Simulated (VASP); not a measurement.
# Ca: single point with LDA

Ca:

```xyz
1
Lattice="0.0000 2.6039 2.6039 2.6039 0.0000 2.6039 2.6039 2.6039 0.0000" Properties=species:S:1:pos:R:3 pbc="T T T"
Ca    0.0000    0.0000    0.0000
```

* Program: VASP 6.6.1
* Task: single point
* Functional: LDA
* Potentials or basis: VASP PAW LDA potentials, release 64 (Ca_sv)
* Cutoff: 500 eV
* k mesh: 13 × 13 × 13
* Occupations: fermi-dirac, width 0.08 eV
* Spin: no spin polarisation
* Dipole correction: no
* Further INCAR settings: ALGO = Normal; EDIFF = 1e-06; NBANDS = 11

```json
{"Pressure": "1.6 GPa"}
```

Levels at points of the mesh, in eV from the Fermi level:
| k point | band 3 | band 4 | band 5 | band 6 | band 7 | band 8 |
| --- | --- | --- | --- | --- | --- | --- |
| (0.00, 0.00, 0.00) | -22.35 | -22.35 | -4.34 | 2.42 | 2.42 | 2.42 |

Run time: 20 s on 1 thread of Intel Xeon 8481C (shared host), peak memory 0.16 GiB.
